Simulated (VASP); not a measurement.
# MoSe (Fm-3m) in VASP: further runs

MoSe is run at these levels: PBE; tasks: single point.

All numbers are computed with VASP 6.6.1; they aren't measurements. Logs are shortened: lines on timing, memory, paths and dates and some standing lists are left out, and cuts for length are marked.

### Step 1. The cell of the first run

It takes space group Fm-3m (No. 225, cubic). Conventional cell: a = 5.220 Å, b = 5.220 Å, c = 5.220 Å, α = 90.00°, β = 90.00°, γ = 90.00°. Within 3.4 Å of Mo (site symmetry m-3m) lie 6 Se at 2.61 Å. Within 3.4 Å of Se (site symmetry m-3m) lie 6 Mo at 2.61 Å.

### Step 2. Single point, PBE, collinear spin

The input, INCAR:

```
  ALGO = Normal
  EDIFF = 1E-6
  ENCUT = 520
  GGA = PE
  ISIF = 2
  ISMEAR = 0
  ISPIN = 2
  LASPH = T
  LCHARG = F
  LMAXMIX = 4
  LORBIT = 11
  LREAL = F
  LWAVE = F
  MAGMOM = 1.28 0.02
  NBANDS = 21
  NELM = 150
  NUPDOWN = 1.5
  PREC = Accurate
  SIGMA = 0.1
```

The input, KPOINTS:

```
k-points
0
Gamma
  14 14 14
```

The input, POSCAR:

```
MoSe
1.0
    0.0000000000      2.6101627283      2.6101627283
    2.6101627283      0.0000000000      2.6101627283
    2.6101627283      2.6101627283      0.0000000000
Mo Se
1 1
Direct
    0.0000000000      0.0000000000      0.0000000000
    0.5000000000      0.5000000000      0.5000000000
```

Potentials or basis: VASP PAW PBE potentials, release 64 (Mo_sv, Se).

Run with:

```bash
$ cat potpaw_PBE.64/Mo_sv/POTCAR potpaw_PBE.64/Se/POTCAR > POTCAR
$ mpirun -np 1 vasp_std > vasp.out
```

OUTCAR:

```text
EDIFF = 1E-6
   ENCUT = 520
   GGA = PE
   ISIF = 2
   ISMEAR = 0
   ISPIN = 2
   LASPH = T
   LORBIT = 11
   LREAL = F
   NELM = 150
   NUPDOWN = 1.5
   PREC = Accurate

 ion  position               nearest neighbor table
   1  0.000  0.000  0.000-   2 2.61   2 2.61   2 2.61   2 2.61   2 2.61   2 2.61
   2  0.500  0.500  0.500-   1 2.61   1 2.61   1 2.61   1 2.61   1 2.61   1 2.61

  LATTYP: Found a face centered cubic cell.
 ALAT       =     5.2203254566

  Lattice vectors:

 A1 = (   0.0000000000,   2.6101627283,   2.6101627283)
 A2 = (   2.6101627283,   0.0000000000,   2.6101627283)
 A3 = (   2.6101627283,   2.6101627283,   0.0000000000)

Analysis of symmetry for initial positions (statically):
=====================================================================
 Subroutine PRICEL returns:
 Original cell was already a primitive cell.

 Routine SETGRP: Setting up the symmetry group for a
 face centered cubic supercell.

 Subroutine GETGRP returns: Found 48 space group operations
 (whereof 48 operations were pure point group operations)
 out of a pool of 48 trial point group operations.

The static configuration has the point symmetry O_h .

Analysis of symmetry for dynamics (positions and initial velocities):
=====================================================================
 Subroutine PRICEL returns:
 Original cell was already a primitive cell.

 Routine SETGRP: Setting up the symmetry group for a
 face centered cubic supercell.

 Subroutine GETGRP returns: Found 48 space group operations
 (whereof 48 operations were pure point group operations)
 out of a pool of 48 trial point group operations.

The dynamic configuration has the point symmetry O_h .

Analysis of structural, dynamic, and magnetic symmetry:
=====================================================================
 Subroutine PRICEL returns:
 Original cell was already a primitive cell.

 Routine SETGRP: Setting up the symmetry group for a
 face centered cubic supercell.

 Subroutine GETGRP returns: Found 48 space group operations
 (whereof 48 operations were pure point group operations)
 out of a pool of 48 trial point group operations.

The overall configuration has the point symmetry O_h .

 Subroutine INISYM returns: Found 48 space group operations
 (whereof 48 operations are pure point group operations),
 and found     1 'primitive' translations

----------------------------------------------------------------------------------------

                                     Primitive cell

  volume of cell :      35.5658

  direct lattice vectors                    reciprocal lattice vectors
     0.000000000  2.610162728  2.610162728    -0.191558938  0.191558938  0.191558938
     2.610162728  0.000000000  2.610162728     0.191558938 -0.191558938  0.191558938
     2.610162728  2.610162728  0.000000000     0.191558938  0.191558938 -0.191558938

  length of vectors
     3.691327530  3.691327530  3.691327530     0.331789813  0.331789813  0.331789813

  position of ions in fractional coordinates (direct lattice)
     0.000000000  0.000000000  0.000000000
     0.500000000  0.500000000  0.500000000

  ion indices of the primitive-cell ions
   primitive index   ion index
                 1           1
                 2           2

----------------------------------------------------------------------------------------

 KPOINTS: k-points

Automatic generation of k-mesh.
 Grid dimensions read from file:
 generate k-points for:   14   14   14

 Generating k-lattice:

  Cartesian coordinates                     Fractional coordinates (reciprocal lattice)
    -0.013682781  0.013682781  0.013682781     0.071428571  0.000000000  0.000000000
     0.013682781 -0.013682781  0.013682781     0.000000000  0.071428571  0.000000000
     0.013682781  0.013682781 -0.013682781     0.000000000  0.000000000  0.071428571

  Length of vectors
     0.023699272  0.023699272  0.023699272

  Shift w.r.t. Gamma in fractional coordinates (k-lattice)
     0.000000000  0.000000000  0.000000000

 Subroutine IBZKPT returns following result:
 ===========================================

 Found    104 irreducible k-points:

 Following reciprocal coordinates:
            Coordinates               Weight
  0.000000  0.000000  0.000000      1.000000
  0.071429  0.000000  0.000000      8.000000
  0.142857  0.000000  0.000000      8.000000
  0.214286  0.000000  0.000000      8.000000
  0.285714  0.000000  0.000000      8.000000
  0.357143  0.000000  0.000000      8.000000
[... 16 lines left out ...]
  0.214286  0.142857  0.000000     24.000000
  0.285714  0.142857  0.000000     24.000000
 [... further k-points ...]
   k-points           NKPTS =    104   k-points in BZ     NKDIM =    104   number of bands    NBANDS=     21
   number of dos      NEDOS =    301   number of ions     NIONS =      2
   total plane-waves  NPLWV =  21952
   dimension x,y,z NGX =    28 NGY =   28 NGZ =   28
   dimension x,y,z NGXF=    56 NGYF=   56 NGZF=   56
   ions per type =               1   1
   NGX,Y,Z   is equivalent  to a cutoff of  12.61, 12.61, 12.61 a.u.
   NGXF,Y,Z  is equivalent  to a cutoff of  25.22, 25.22, 25.22 a.u.
 SYSTEM =  unknown system
   PREC   = accura    normal or accurate (medium, high low for compatibility)
   ISTART =      0    job   : 0-new  1-cont  2-samecut
   ICHARG =      2    charge: 1-file 2-atom 10-const
   ISPIN  =      2    spin polarized calculation?
   LNONCOLLINEAR =      F non collinear calculations
   LSORBIT =      F    spin-orbit coupling
   LASPH  =      T    aspherical Exc in radial PAW
   ENCUT  =  520.0 eV  38.22 Ry    6.18 a.u.   6.86  6.86  6.86*2*pi/ulx,y,z
   NELM   =    150;   NELMIN=  2; NELMDL= -5     # of ELM steps
   EDIFF  = 0.1E-05   stopping-criterion for ELM
   LREAL  =      F    real-space projection
[... 7 lines left out ...]
   TEBEG  =    0.0;   TEEND  =   0.0 temperature during run
   PSTRESS=    0.0 pullay stress
   NELECT =      20.0000    total number of electrons
   NUPDOWN=       1.5000    fix difference up-down
   EMIN   =  10.00;   EMAX   =-10.00  energy-range for DOS
   EFERMI =   0.00;   METHOD = LEGACY
   ISMEAR =     0;   SIGMA  =   0.10  broadening in eV -4-tet -1-fermi 0-gaus
   EFERMI_NEDOS =   21; number of points for ismear=-14 and -15
   IALGO  =     38    algorithm
   IMIX   =      4    mixing-type and parameters
     AMIX     =   0.40;   BMIX     =  1.00
     AMIX_MAG =   1.60;   BMIX_MAG =  1.00
  volume/ion in A,a.u.               =      17.78       120.00
  Fermi-wavevector in a.u.,A,eV,Ry     =   1.351265  2.553521 24.843116  1.825918
  Thomas-Fermi vector in A             =   2.478701
   LORBIT       =     11    0 simple, 1 ext, 2 COOP (PROOUT), +10 PAW based schemes
   GGA     = PE    functional components
   LHFCALC =     F    Hartree Fock is set to
   AEXX    =    0.0000 exact exchange contribution
   IVDW    =     0    specifies the selected vdW correction
   LEPSILON=     F    determine dielectric tensor
   LRPA    =     F    only Hartree local field effects (RPA)
 spin polarized calculation
 Gauss-broadening in eV      SIGMA  =   0.10
  energy-cutoff  :      520.00
  volume of cell :       35.57
 maximum number of plane-waves:       982
   NGX = 13   NGY = 13   NGZ = 13

 number of electron      20.0000001 magnetization       1.4999571

 Free energy of the ion-electron system (eV)
  ---------------------------------------------------
  ext. energy  EPLUGINS =         0.00000000
  ---------------------------------------------------
  free energy    TOTEN  =       -13.29114148 eV

  energy without entropy =      -13.26886532  energy(sigma->0) =      -13.28000340

 E-fermi :   9.6155     XC(G=0): -11.7577

 val. band max:        9.6118316746   @ k =  -0.4286   0.3571   0.1429
 cond. band min:       9.6151489665   @ k =   0.4286   0.2143   0.0000
 fundamental gap:      0.0033172918
 Fermi energy:         9.6134705834

 spin component 1

 k-point     1 :       0.0000    0.0000    0.0000
  band No.  band energies     occupation
      1     -52.0016      1.00000
      2     -26.1551      1.00000
      3     -26.1551      1.00000
      4     -26.1551      1.00000
      5      -6.3567      1.00000
      6       7.2340      1.00000
[... 13 lines left out ...]
     20      24.2461      0.00000
     21      24.2461      0.00000

 k-point     2 :       0.0714    0.0000    0.0000
  band No.  band energies     occupation
      1     -52.0012      1.00000
      2     -26.1610      1.00000
      3     -26.1556      1.00000
      4     -26.1556      1.00000
      5      -6.2939      1.00000
      6       6.4372      1.00000
[... 520 lines left out ...]
 k-point    24 :       0.2857    0.1429    0.0000
  band No.  band energies     occupation
      1     -51.9970      1.00000
      2     -26.2115      1.00000
      3     -26.1693      1.00000
      4     -26.1667      1.00000
      5      -5.6001      1.00000
      6       3.4216      1.00000
[... 13 lines left out ...]
     20      24.9109      0.00000
     21      26.9315      0.00000

 [... further k-points ...]

 spin component 2

 k-point     1 :       0.0000    0.0000    0.0000
  band No.  band energies     occupation
      1     -51.1346      1.00000
      2     -25.2003      1.00000
      3     -25.2003      1.00000
      4     -25.2003      1.00000
      5      -6.2805      1.00000
      6       7.3821      1.00000
[... 13 lines left out ...]
     20      24.9162      0.00000
     21      24.9162      0.00000

 k-point     2 :       0.0714    0.0000    0.0000
  band No.  band energies     occupation
      1     -51.1342      1.00000
      2     -25.2064      1.00000
      3     -25.2008      1.00000
      4     -25.2008      1.00000
      5      -6.2189      1.00000
      6       6.7348      1.00000
[... 520 lines left out ...]
 k-point    24 :       0.2857    0.1429    0.0000
  band No.  band energies     occupation
      1     -51.1299      1.00000
      2     -25.2592      1.00000
      3     -25.2148      1.00000
      4     -25.2120      1.00000
      5      -5.5404      1.00000
      6       3.6780      1.00000
[... 13 lines left out ...]
     20      25.2270      0.00000
     21      27.3743      0.00000

 [... further k-points ...]

------------------------ aborting loop because EDIFF is reached ----------------------------------------

  FORCE on cell =-STRESS in cart. coord.  units (eV):
  Direction    XX          YY          ZZ          XY          YZ          ZX
  --------------------------------------------------------------------------------------
  -------------------------------------------------------------------------------------
  Total        0.9032111      0.9032111      0.9032111      0.0000000     -0.0000000      0.0000000
  in kB       40.6880691     40.6880691     40.6880691      0.0000000     -0.0000000      0.0000000
  external PRESSURE =      40.6880691 kB  Pullay stress =       0.0000000 kB

 VOLUME and BASIS-vectors are now :
 -----------------------------------------------------------------------------
  energy-cutoff  :      520.00
  volume of cell :       35.57
      direct lattice vectors                 reciprocal lattice vectors
     0.000000000  2.610162728  2.610162728    -0.191558938  0.191558938  0.191558938
     2.610162728  0.000000000  2.610162728     0.191558938 -0.191558938  0.191558938
     2.610162728  2.610162728  0.000000000     0.191558938  0.191558938 -0.191558938

 POSITION                                       TOTAL-FORCE (eV/Angst)
 -----------------------------------------------------------------------------------
      0.00000      0.00000      0.00000         0.000000     -0.000000     -0.000000
      2.61016      2.61016      2.61016        -0.000000      0.000000      0.000000
 -----------------------------------------------------------------------------------
    total drift:                               -0.000000      0.000000      0.000000

  FREE ENERGIE OF THE ION-ELECTRON SYSTEM (eV)
  ---------------------------------------------------
  free  energy   TOTEN  =       -13.2911414778 eV

  energy  without entropy=      -13.2688653176  energy(sigma->0) =      -13.28000340

 total charge

# of ion       s       p       d       tot
------------------------------------------
    1        2.218   6.092   4.060  12.371
    2        1.428   2.408   0.115   3.951
--------------------------------------------------
tot          3.647   8.500   4.175  16.322

 magnetization (x)

# of ion       s       p       d       tot
------------------------------------------
    1        0.033   0.009   1.305   1.347
    2        0.003  -0.008   0.010   0.004
--------------------------------------------------
tot          0.036   0.001   1.315   1.351
```

It took 2.6 min on 1 thread of Oxide Virtual Turin-like, shared host; peak memory 0.22 GiB.

What came out:

```yaml
Free_energy: -13.2911 eV
Pressure: 4.1 GPa
Net_moment: 1.50 μB per cell
Site_moments: Mo +1.35; Se +0.00 μB
Valence_electrons_inside_the_program's_atomic_spheres: Mo 12.37; Se 3.95
```

Caveat: the cell stands under pressure; the total moment is fixed, so each spin has its own Fermi level and the state may be an excited one.

(Part 1 of 2 ends here.)
